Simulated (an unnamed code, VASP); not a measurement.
**One calculation of LaF5, two programs**

```
CELL_PARAMETERS angstrom
2.24298 -6.94445 0.00000
2.24298 6.94445 0.00000
0.00000 0.00000 6.47873
ATOMIC_POSITIONS crystal
La 0.50000 0.50000 0.00000
F 0.00000 0.50000 0.50000
F 0.50000 0.00000 0.50000
F 0.50000 0.50000 0.67505
F 0.50000 0.50000 0.32495
F 0.00000 0.00000 0.00000
```

Alike in both runs: functional PBE; k mesh 10 × 10 × 6; occupations gaussian, width 0.1 eV; no spin polarisation.

The unnamed code relaxed the structure, and its values are those at the end. VASP's run is a single point on that final structure, the one shown.

```csv
,VASP,unnamed code
version,VASP 6.6.1,unnamed code
potentials or method,"VASP PAW PBE potentials, release 64 (La, F)","scalar-relativistic, plane waves, PAW"
plane-wave cutoff (eV),520,420
valence electrons in the cell,46,46
```

The unnamed code gave:

| Quantity | Value |
| --- | --- |
| gap on the k mesh at the Fermi level (eV) | none |
| pressure (GPa) | 0.0 |
| rms of the force components (eV/Å) | 0.000 |

Q: Estimate VASP's values.

A: gap on the k mesh at the Fermi level (eV): none; pressure (GPa): -0.2; rms of the force components (eV/Å): 0.005.

A gap of «none» marks a metal or a gap that the smearing closes. With one functional, cell and mesh, what is left measures potentials, basis and numerics.

Neither program's run includes spin-orbit coupling.

Time and hardware:

|  | unnamed code | VASP |
| --- | --- | --- |
| wall time | 152 s | not given |
| run on | 1 thread | 1 core |
| processor | Intel Xeon at 2.5 GHz (Skylake/Cascade Lake) | Intel Xeon Platinum 8488C (Sapphire Rapids) |
| launch command | `dft run input.yaml --threads 1 --pin off --max-ram 2560MiB --backend cpu --events-out ev --progress --plain --runs-dir out` | `mpirun -np 1 vasp_std > vasp.out` |

Each run was timed once on a host shared with other jobs, which can slow it. The unnamed code's time covers its whole relaxation, of 2 steps. The unnamed code was a development build.
